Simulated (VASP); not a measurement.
# AlN (Fm-3m) in VASP: a series of runs

AlN is run at these levels: PBE; tasks: single point, relaxation of cell and atoms.

Program: VASP 6.6.1. These are calculated values, not measurements. Logs are shortened: lines on timing, memory, paths and dates and some standing lists are left out, and cuts for length are marked.

**1. The cell of the first run**

It takes space group Fm-3m (No. 225, cubic). Conventional cell: a = 4.071 Å, b = 4.071 Å, c = 4.071 Å, α = 90.00°, β = 90.00°, γ = 90.00°. Al (site symmetry m-3m) has 6 N at 2.04 Å within 2.7 Å. Within 2.7 Å of N (site symmetry m-3m) lie 6 Al at 2.04 Å.

The cell was generated, and may not be a known phase.

**2. Single point, PBE**

The input, INCAR:

```
PREC = Accurate
ENCUT = 520
EDIFF = 1E-6
ISMEAR = 0
SIGMA = 0.02
LREAL = False
LASPH = True
NELM = 80
ALGO = Normal
ISIF = 2
LWAVE = False
LCHARG = True
GGA = PE
LELF = True
LVHAR = True
NBANDS = 11
```

The input, KPOINTS:

```
Automatic mesh
0
Gamma
  10 10 10
```

The input, POSCAR:

```
AlN
1.0
    0.0000000000      2.0353084015      2.0353084015
    2.0353084015      0.0000000000      2.0353084015
    2.0353084015      2.0353084015      0.0000000000
Al N
1 1
Direct
    0.0000000000      0.0000000000      0.0000000000
    0.5000000000      0.5000000000      0.5000000000
```

Potentials or basis: VASP PAW PBE potentials, release 64 (Al, N).

On the command line:

```
$ cat potpaw_PBE.64/Al/POTCAR potpaw_PBE.64/N/POTCAR > POTCAR
$ mpirun -np 1 vasp_std > vasp.out
```

OUTCAR:

```text
PREC = Accurate
   ENCUT = 520
   EDIFF = 1E-6
   ISMEAR = 0
   LREAL = False
   LASPH = True
   NELM = 80
   ISIF = 2
   GGA = PE

 ion  position               nearest neighbor table
   1  0.000  0.000  0.000-   2 2.04   2 2.04   2 2.04   2 2.04   2 2.04   2 2.04
   2  0.500  0.500  0.500-   1 2.04   1 2.04   1 2.04   1 2.04   1 2.04   1 2.04

  LATTYP: Found a face centered cubic cell.
 ALAT       =     4.0706168030

  Lattice vectors:

 A1 = (   0.0000000000,   2.0353084015,   2.0353084015)
 A2 = (   2.0353084015,   0.0000000000,   2.0353084015)
 A3 = (   2.0353084015,   2.0353084015,   0.0000000000)

Analysis of symmetry for initial positions (statically):
=====================================================================
 Subroutine PRICEL returns:
 Original cell was already a primitive cell.

 Routine SETGRP: Setting up the symmetry group for a
 face centered cubic supercell.

 Subroutine GETGRP returns: Found 48 space group operations
 (whereof 48 operations were pure point group operations)
 out of a pool of 48 trial point group operations.

The static configuration has the point symmetry O_h .

Analysis of symmetry for dynamics (positions and initial velocities):
=====================================================================
 Subroutine PRICEL returns:
 Original cell was already a primitive cell.

 Routine SETGRP: Setting up the symmetry group for a
 face centered cubic supercell.

 Subroutine GETGRP returns: Found 48 space group operations
 (whereof 48 operations were pure point group operations)
 out of a pool of 48 trial point group operations.

The dynamic configuration has the point symmetry O_h .

 Subroutine INISYM returns: Found 48 space group operations
 (whereof 48 operations are pure point group operations),
 and found     1 'primitive' translations

----------------------------------------------------------------------------------------

                                     Primitive cell

  volume of cell :      16.8624

  direct lattice vectors                    reciprocal lattice vectors
     0.000000000  2.035308402  2.035308402    -0.245663016  0.245663016  0.245663016
     2.035308402  0.000000000  2.035308402     0.245663016 -0.245663016  0.245663016
     2.035308402  2.035308402  0.000000000     0.245663016  0.245663016 -0.245663016

  length of vectors
     2.878360745  2.878360745  2.878360745     0.425500825  0.425500825  0.425500825

  position of ions in fractional coordinates (direct lattice)
     0.000000000  0.000000000  0.000000000
     0.500000000  0.500000000  0.500000000

  ion indices of the primitive-cell ions
   primitive index   ion index
                 1           1
                 2           2

----------------------------------------------------------------------------------------

 KPOINTS: Automatic mesh

Automatic generation of k-mesh.
 Grid dimensions read from file:
 generate k-points for:   10   10   10

 Generating k-lattice:

  Cartesian coordinates                     Fractional coordinates (reciprocal lattice)
    -0.024566302  0.024566302  0.024566302     0.100000000  0.000000000  0.000000000
     0.024566302 -0.024566302  0.024566302     0.000000000  0.100000000  0.000000000
     0.024566302  0.024566302 -0.024566302     0.000000000  0.000000000  0.100000000

  Length of vectors
     0.042550082  0.042550082  0.042550082

  Shift w.r.t. Gamma in fractional coordinates (k-lattice)
     0.000000000  0.000000000  0.000000000

 Subroutine IBZKPT returns following result:
 ===========================================

 Found     47 irreducible k-points:

 Following reciprocal coordinates:
            Coordinates               Weight
  0.000000  0.000000  0.000000      1.000000
  0.100000  0.000000  0.000000      8.000000
  0.200000  0.000000  0.000000      8.000000
  0.300000  0.000000  0.000000      8.000000
  0.400000  0.000000  0.000000      8.000000
  0.500000  0.000000  0.000000      4.000000
[... 16 lines left out ...]
  0.300000  0.300000  0.000000      6.000000
  0.400000  0.300000  0.000000     24.000000
 [... further k-points ...]
   k-points           NKPTS =     47   k-points in BZ     NKDIM =     47   number of bands    NBANDS=     11
   number of dos      NEDOS =    301   number of ions     NIONS =      2
   total plane-waves  NPLWV =  13824
   dimension x,y,z NGX =    24 NGY =   24 NGZ =   24
   dimension x,y,z NGXF=    48 NGYF=   48 NGZF=   48
   ions per type =               1   1
   NGX,Y,Z   is equivalent  to a cutoff of  13.86, 13.86, 13.86 a.u.
   NGXF,Y,Z  is equivalent  to a cutoff of  27.72, 27.72, 27.72 a.u.
 SYSTEM =  unknown system
   PREC   = accura    normal or accurate (medium, high low for compatibility)
   ISTART =      0    job   : 0-new  1-cont  2-samecut
   ICHARG =      2    charge: 1-file 2-atom 10-const
   ISPIN  =      1    spin polarized calculation?
   LNONCOLLINEAR =      F non collinear calculations
   LSORBIT =      F    spin-orbit coupling
   LASPH  =      T    aspherical Exc in radial PAW
   ENCUT  =  520.0 eV  38.22 Ry    6.18 a.u.   5.35  5.35  5.35*2*pi/ulx,y,z
   NELM   =     80;   NELMIN=  2; NELMDL= -5     # of ELM steps
   EDIFF  = 0.1E-05   stopping-criterion for ELM
   LREAL  =      F    real-space projection
   EDIFFG = 0.1E-04   stopping-criterion for IOM
   NSW    =      0    number of steps for IOM
   IBRION =     -1    ionic relax: 0-MD 1-quasi-New 2-CG
   NFREE  =      0    steps in history (QN), initial steepest desc. (CG)
   ISIF   =      2    stress and relaxation
   ISYM   =      2    0-nonsym 1-usesym 2-fastsym
   POTIM  = 0.5000    time-step for ionic-motion
   TEBEG  =    0.0;   TEEND  =   0.0 temperature during run
   PSTRESS=    0.0 pullay stress
   NELECT =       8.0000    total number of electrons
   NUPDOWN=      -1.0000    fix difference up-down
   EMIN   =  10.00;   EMAX   =-10.00  energy-range for DOS
   EFERMI =   0.00;   METHOD = LEGACY
   ISMEAR =     0;   SIGMA  =   0.02  broadening in eV -4-tet -1-fermi 0-gaus
   EFERMI_NEDOS =   21; number of points for ismear=-14 and -15
   IALGO  =     38    algorithm
   IMIX   =      4    mixing-type and parameters
     AMIX     =   0.40;   BMIX     =  1.00
     AMIX_MAG =   1.60;   BMIX_MAG =  1.00
  volume/ion in A,a.u.               =       8.43        56.90
  Fermi-wavevector in a.u.,A,eV,Ry     =   1.276825  2.412849 22.181323  1.630281
  Thomas-Fermi vector in A             =   2.409459
   LORBIT       =      0    0 simple, 1 ext, 2 COOP (PROOUT), +10 PAW based schemes
   GGA     = PE    functional components
   LHFCALC =     F    Hartree Fock is set to
   AEXX    =    0.0000 exact exchange contribution
   IVDW    =     0    specifies the selected vdW correction
   LEPSILON=     F    determine dielectric tensor
   LRPA    =     F    only Hartree local field effects (RPA)
 non-spin polarized calculation
 Gauss-broadening in eV      SIGMA  =   0.02
  energy-cutoff  :      520.00
  volume of cell :       16.86
 maximum number of plane-waves:       469
 NGX is ok and might be reduce to    24

 number of electron       8.0000000 magnetization

 Free energy of the ion-electron system (eV)
  ---------------------------------------------------
  ext. energy  EPLUGINS =         0.00000000
  ---------------------------------------------------
  free energy    TOTEN  =       -14.54590415 eV

  energy without entropy =      -14.54590415  energy(sigma->0) =      -14.54590415

 E-fermi :   9.8648     XC(G=0): -12.1910

 val. band max:        9.7029845907   @ k =   0.0000   0.0000   0.0000
 cond. band min:      14.1155686521   @ k =   0.5000   0.5000   0.0000
 fundamental gap:      4.4125840614
 Fermi energy:         9.8647768109

 k-point     1 :       0.0000    0.0000    0.0000
  band No.  band energies     occupation
      1      -7.6672      2.00000
      2       9.7030      2.00000
      3       9.7030      2.00000
      4       9.7030      2.00000
      5      15.0928      0.00000
      6      21.8047      0.00000
      7      21.8047      0.00000
      8      21.8047      0.00000
      9      26.8911      0.00000
     10      27.3439      0.00000
     11      27.3439      0.00000

 k-point     2 :       0.1000    0.0000    0.0000
  band No.  band energies     occupation
      1      -7.4661      2.00000
      2       8.6855      2.00000
      3       9.5852      2.00000
      4       9.5852      2.00000
      5      15.7342      0.00000
      6      20.9002      0.00000
      7      22.0921      0.00000
      8      22.0921      0.00000
      9      25.7121      0.00000
     10      25.7121      0.00000
     11      27.6832      0.00000

 k-point     3 :       0.2000    0.0000    0.0000
  band No.  band energies     occupation
      1      -6.8813      2.00000
      2       6.5672      2.00000
      3       9.2991      2.00000
      4       9.2991      2.00000
      5      16.4288      0.00000
      6      20.3489      0.00000
      7      22.2202      0.00000
      8      22.2202      0.00000
      9      25.1587      0.00000
     10      25.1587      0.00000
     11      26.9926      0.00000

 k-point     4 :       0.3000    0.0000    0.0000
  band No.  band energies     occupation
      1      -5.9866      2.00000
      2       4.2771      2.00000
      3       8.9817      2.00000
      4       8.9817      2.00000
      5      16.2231      0.00000
      6      21.2109      0.00000
      7      21.4532      0.00000
      8      21.4532      0.00000
      9      26.1865      0.00000
     10      26.6535      0.00000
     11      26.6535      0.00000

 k-point     5 :       0.4000    0.0000    0.0000
  band No.  band energies     occupation
      1      -4.9971      2.00000
      2       2.3601      2.00000
      3       8.7481      2.00000
      4       8.7481      2.00000
      5      15.8522      0.00000
      6      20.7799      0.00000
      7      20.7799      0.00000
      8      22.2850      0.00000
      9      25.6918      0.00000
     10      28.8485      0.00000
     11      28.8485      0.00000
[... 211 lines left out ...]
 k-point    21 :      -0.3000    0.2000    0.0000
  band No.  band energies     occupation
      1      -4.7901      2.00000
      2       3.4234      2.00000
      3       6.1137      2.00000
      4       8.6152      2.00000
      5      17.7784      0.00000
      6      19.4270      0.00000
      7      20.9488      0.00000
      8      21.8354      0.00000
      9      26.5981      0.00000
     10      28.7176      0.00000
     11      30.2060      0.00000

 k-point    22 :      -0.2000    0.2000    0.0000
  band No.  band energies     occupation
      1      -5.6974      2.00000
      2       4.7981      2.00000
      3       6.8290      2.00000
      4       9.0471      2.00000
      5      18.1589      0.00000
      6      19.6247      0.00000
      7      20.3135      0.00000
      8      22.0423      0.00000
      9      24.6355      0.00000
     10      28.6241      0.00000
     11      29.8992      0.00000

 k-point    23 :       0.3000    0.3000    0.0000
  band No.  band energies     occupation
      1      -5.4597      2.00000
      2       4.9454      2.00000
      3       7.7209      2.00000
      4       7.7209      2.00000
      5      16.3671      0.00000
      6      16.4214      0.00000
      7      21.2295      0.00000
      8      25.1025      0.00000
      9      25.1025      0.00000
     10      30.0558      0.00000
     11      33.5163      0.00000

 k-point    24 :       0.4000    0.3000    0.0000
  band No.  band energies     occupation
      1      -4.7225      2.00000
      2       3.9361      2.00000
      3       6.9616      2.00000
      4       7.4684      2.00000
      5      15.7072      0.00000
      6      16.5725      0.00000
      7      21.6842      0.00000
      8      25.0576      0.00000
      9      25.7953      0.00000
     10      31.3129      0.00000
     11      34.1959      0.00000

 [... further k-points ...]
[... 5 lines left out ...]
  --------------------------------------------------------------------------------------
  -------------------------------------------------------------------------------------
  Total       -0.0299473     -0.0299473     -0.0299473      0.0000000     -0.0000000      0.0000000
  in kB       -2.8454260     -2.8454260     -2.8454260      0.0000000     -0.0000000      0.0000000
  external PRESSURE =      -2.8454260 kB  Pullay stress =       0.0000000 kB

 VOLUME and BASIS-vectors are now :
 -----------------------------------------------------------------------------
  energy-cutoff  :      520.00
  volume of cell :       16.86
      direct lattice vectors                 reciprocal lattice vectors
     0.000000000  2.035308402  2.035308402    -0.245663016  0.245663016  0.245663016
     2.035308402  0.000000000  2.035308402     0.245663016 -0.245663016  0.245663016
     2.035308402  2.035308402  0.000000000     0.245663016  0.245663016 -0.245663016

 POSITION                                       TOTAL-FORCE (eV/Angst)
 -----------------------------------------------------------------------------------
      0.00000      0.00000      0.00000        -0.000000      0.000000      0.000000
      2.03531      2.03531      2.03531         0.000000     -0.000000     -0.000000
 -----------------------------------------------------------------------------------
    total drift:                               -0.000000     -0.000000      0.000000

  FREE ENERGIE OF THE ION-ELECTRON SYSTEM (eV)
  ---------------------------------------------------
  free  energy   TOTEN  =       -14.5459041497 eV

  energy  without entropy=      -14.5459041497  energy(sigma->0) =      -14.54590415
```

Run time: 8.8 s. Hardware: 1 thread of Intel Xeon Platinum 8488C (Sapphire Rapids), shared host; peak memory 0.13 GiB.

Results:

| Item | Value |
| --- | --- |
| Free energy | -14.5459 eV |
| Pressure | -0.3 GPa |
| Band gap on the k mesh | 4.41 eV (least direct gap 5.39 eV) |

Levels at points of the mesh, in eV from the valence-band top:
| k point | band 1 | band 2 | band 3 | band 4 | band 5 | band 6 | band 7 | band 8 |
| --- | --- | --- | --- | --- | --- | --- | --- | --- |
| (0.00, 0.00, 0.00) | -17.37 | 0.00 | 0.00 | 0.00 | 5.39 | 12.10 | 12.10 | 12.10 |
| (0.50, 0.00, 0.00) | -14.19 | -8.17 | -1.04 | -1.04 | 6.01 | 10.84 | 10.84 | 13.00 |
| (0.50, 0.50, 0.00) | -13.24 | -7.25 | -2.75 | -2.75 | 4.41 | 5.34 | 13.80 | 16.93 |

**3. Relaxation of cell and atoms, PBE**

The input, INCAR:

```
SYSTEM = AlN
PREC     = Accurate       ! precision mode
ENCUT    = 600            ! plane-wave cutoff, eV
EDIFF    = 1E-6           ! SCF threshold, eV
ISMEAR   = 0              ! smearing method
SIGMA    = 0.02           ! smearing width, eV
LREAL    = .FALSE.        ! projectors in reciprocal space
LASPH    = .TRUE.         ! aspherical terms in the spheres
NELM     = 80             ! most SCF steps
ALGO     = Normal         ! electronic algorithm
ISIF     = 3              ! what is computed and relaxed
LWAVE    = .FALSE.        ! write WAVECAR
LCHARG   = .FALSE.        ! write CHGCAR
GGA      = PE             ! functional
IBRION   = 2              ! ionic algorithm
NSW      = 100            ! ionic steps
EDIFFG   = -0.01          ! ionic threshold
```

The input, KPOINTS:

```
Automatic mesh
0
G
  10 10 10
  0 0 0
```

POSCAR is that of step 2.

Potentials or basis: VASP PAW PBE potentials, release 64 (Al, N).

On the command line:

```
$ cat potpaw_PBE.64/Al/POTCAR potpaw_PBE.64/N/POTCAR > POTCAR
$ mpirun -np 1 vasp_std > vasp.out
```

It took 12 s on 1 thread of Intel Xeon Platinum 8488C (Sapphire Rapids), shared host; peak memory 0.13 GiB.

Results (log left out):

- Free energy: -14.5477 eV
- Relaxed volume: 8.42 Å³/atom
- Relaxed cell: a = 2.877 Å, b = 2.877 Å, c = 2.877 Å, α = 60.00°, β = 60.00°, γ = 60.00°
- Space group after relaxing (to 0.1 Å): Fm-3m (No. 225)
- Energy gained by relaxing: 0.0 meV/atom
- Ionic steps: 3
- Pressure after relaxing: 0.0 GPa
- Band gap on the k mesh: 4.43 eV (least direct gap 5.41 eV)

Final structure:
```xyz
2
Lattice="0.0000 2.0341 2.0341 2.0341 0.0000 2.0341 2.0341 2.0341 0.0000" Properties=species:S:1:pos:R:3 pbc="T T T"
Al    0.0000    0.0000    0.0000
N     2.0341    2.0341    2.0341
```

Levels at points of the mesh, in eV from the valence-band top:
| k point | band 1 | band 2 | band 3 | band 4 | band 5 | band 6 | band 7 | band 8 |
| --- | --- | --- | --- | --- | --- | --- | --- | --- |
| (0.00, 0.00, 0.00) | -17.39 | 0.00 | 0.00 | 0.00 | 5.41 | 12.11 | 12.11 | 12.11 |
| (0.50, 0.00, 0.00) | -14.20 | -8.19 | -1.04 | -1.04 | 6.02 | 10.85 | 10.85 | 13.02 |
| (0.50, 0.50, 0.00) | -13.24 | -7.26 | -2.75 | -2.75 | 4.43 | 5.33 | 13.82 | 16.96 |

A k mesh can miss the band edges.

**4. Single point, PBE**

The input, INCAR:

```
SYSTEM = AlN
ALGO = Normal
EDIFF = 1E-7
ENCUT = 520
GGA = PE
ISIF = 2
ISMEAR = 0
LASPH = .True.
LCHARG = .False.
LREAL = .False.
LWAVE = .False.
NBANDS = 26
NELM = 100
PREC = Accurate
SIGMA = 0.1
```

The input, KPOINTS:

```
k-points
0
Gamma
  6 6 6
  0 0 0
```

The input, POSCAR:

```
AlN
1.0
    2.8783789004      1.6618328330      2.3501420590
   -2.8783789004      1.6618328330      2.3501420590
    0.0000000000     -3.3236656659      2.3501420590
Al N
4 4
Direct
    0.8042063092      0.3042036820      0.8042063092
    0.8042063092      0.8042063092      0.3042036820
    0.3042036820      0.8042063092      0.8042063092
    0.3042036979      0.3042036979      0.3042036979
    0.3042031061      0.8042095456      0.3042031061
    0.3042031061      0.3042031061      0.8042095456
    0.8042095456      0.3042031061      0.3042031061
   -0.1957862162     -0.1957862162     -0.1957862162
```

On the command line:

```
$ cat potpaw_PBE.64/Al/POTCAR potpaw_PBE.64/N/POTCAR > POTCAR
$ mpirun -np 1 vasp_std > vasp.out
```

Run time: 64 s. Hardware: 1 thread of Intel Xeon Platinum 8488C (Sapphire Rapids), shared host; peak memory 0.18 GiB.

Results (log left out):

```yaml
Free_energy: -58.1838 eV
Pressure: -0.3 GPa
Band_gap_on_the_k_mesh: 4.41 eV
```

Levels at points of the mesh, in eV from the valence-band top:
```csv
k point,band 12,band 13,band 14,band 15,band 16,band 17,band 18,band 19,band 20,band 21
"(0.00, 0.00, 0.00)",-2.75,-2.75,0.00,0.00,0.00,4.41,4.41,4.41,5.34,5.34
"(0.50, 0.00, 0.00)",-3.79,-1.59,-1.59,-1.59,-1.59,7.48,7.48,7.49,7.49,7.89
"(0.50, 0.50, 0.00)",-4.06,-1.09,-1.09,-1.09,-1.09,8.22,8.22,8.22,8.22,10.30
"(0.50, 0.50, 0.50)",-1.04,-1.04,-1.04,-1.04,-1.04,6.01,6.01,6.01,6.01,10.84
```

A k mesh can miss the band edges.

**5. Overview**

| task | cell | k mesh | cutoff (eV) | smearing | gap on the mesh (eV) | pressure (GPa) |
| --- | --- | --- | --- | --- | --- | --- |
| single point | a = 2.878 Å, angles 60.0°, 2 atoms, atomic positions A | 10 × 10 × 10 | 520 | gaussian 0.02 eV | 4.41 | -0.3 |
| relaxation of cell and atoms | relaxed from a = 2.878 Å, angles 60.0°, 2 atoms, atomic positions A | 10 × 10 × 10 | 600 | gaussian 0.02 eV | 4.43 | 0.0 |
| single point | a = 4.071 Å, 8 atoms, atomic positions B | 6 × 6 × 6 | 520 | gaussian 0.1 eV | 4.41 | -0.3 |

Alike in all rows: level PBE; potentials or basis VASP PAW PBE potentials, release 64 (Al, N); no spin polarisation.

Total energies depend on the potentials used, so only differences within one code and one set of settings carry meaning.
